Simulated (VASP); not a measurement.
Si11N16 (a cell with a defect): single point with LDA

System: Si11N16 (a cell with a defect).

```
Si N
1.0
     7.66339    0.00000    0.00000
    -3.83169    6.63669    0.00000
     0.00000    0.00000    5.85228
Si N
11 16
Cartesian
  -1.5004 5.6332 2.1935
  2.6091 1.4544 -0.0543
  4.0502 3.8818 0.7470
  -0.2544 2.7636 2.1766
  1.5518 4.5755 2.1861
  5.2831 1.0445 0.8147
  -1.4645 5.4652 5.0149
  4.0223 3.8057 3.7013
  -0.2118 2.6930 5.1138
  1.5965 5.0304 5.1150
  5.1923 1.0893 3.6654
  -0.1878 4.5137 2.1130
  3.9223 2.1488 0.7873
  4.8146 4.4042 2.2027
  -1.4874 6.4835 0.6030
  2.5020 4.6673 0.6962
  1.4526 2.6925 2.1094
  -1.0285 2.1392 0.7317
  5.2700 0.0927 2.2353
  -0.0487 4.4388 5.0809
  3.8986 2.1388 3.9167
  4.8447 4.3927 5.1532
  -1.5842 6.4169 3.6589
  2.4826 4.6421 3.6884
  1.3673 2.2787 5.2101
  -0.9904 2.1230 3.6368
  5.2793 0.1355 5.1599
```

| Property | Result |
| --- | --- |
| Program | VASP 6.6.1 |
| Task | single point |
| Functional | LDA |
| Potentials or basis | VASP PAW LDA potentials, release 64 (Si, N) |
| Cutoff | 520 eV |
| k mesh | 1 × 1 × 1, shifted |
| Occupations | fermi-dirac, width 0.01 eV |
| Spin | collinear spin |
| Starting moments | [0.0, 0.0, 0.0, 0.0, 0.0, 0.0, 0.0, 0.0, 0.0, 0.0, 0.0, 0.04, 0.0, 0.0, 0.0, 0.01, 0.43, 0.0, 0.0, 0.01, 0.02, 0.0, 0.02, 0.01, 0.15, 0.02, 0.0] μB |
| Fixed moment | 1 μB |
| Dipole correction | no |
| Charge | -3 |
| Further INCAR settings | ALGO = Normal; EDIFF = 1e-06; NBANDS = 85; NELECT = 127.0 |

| Item | Value |
| --- | --- |
| Largest force | 0.415 eV/Å |
| Net moment | 1.00 μB per cell |
| Site moments | Si -0.00, +0.00, -0.01 (each value once); N +0.04, +0.00, +0.01, +0.41, +0.03, +0.14, +0.02 (each value once) μB |
| Valence electrons inside the program's atomic spheres | Si 1.67, 1.66, 1.72, 1.61, 1.70, 1.74, 1.68, 1.71, 1.69 (each value once); N 3.93, 3.94, 3.87, 3.92, 3.69, 3.91, 3.82, 3.84, 3.85, 3.90 (each value once) |

Forces on the atoms (eV/Å):
```
Si  -0.023 -0.139  0.056
Si  -0.063  0.103  0.043
Si  -0.037 -0.008  0.043
Si   0.098  0.073 -0.013
Si   0.013 -0.146 -0.044
Si   0.069  0.108 -0.039
Si  -0.085 -0.058  0.016
Si  -0.038  0.037 -0.035
Si   0.067  0.082 -0.039
Si   0.047 -0.071  0.036
Si   0.109  0.018  0.006
N    0.025 -0.094  0.130
N    0.073  0.049 -0.256
N    0.073  0.066 -0.016
N    0.130 -0.117 -0.122
N   -0.059 -0.096 -0.012
N   -0.190  0.326 -0.116
N   -0.114 -0.061  0.085
N   -0.093  0.191  0.006
N   -0.029 -0.025  0.078
N    0.198  0.079 -0.078
N    0.041  0.000 -0.106
N    0.161 -0.369  0.099
N   -0.076 -0.125  0.055
N   -0.085  0.041  0.126
N   -0.119  0.006  0.104
N   -0.090  0.131 -0.009
```

It took 13 min on 1 thread of Intel Xeon 8259CL, on a shared host, peak memory 0.46 GiB.

Caveat: the k points lie up to 0.54 Å⁻¹ apart; the cell carries a net charge on a neutralising background, which shifts energy and pressure; the total moment is fixed, so each spin has its own Fermi level and the state may be an excited one.
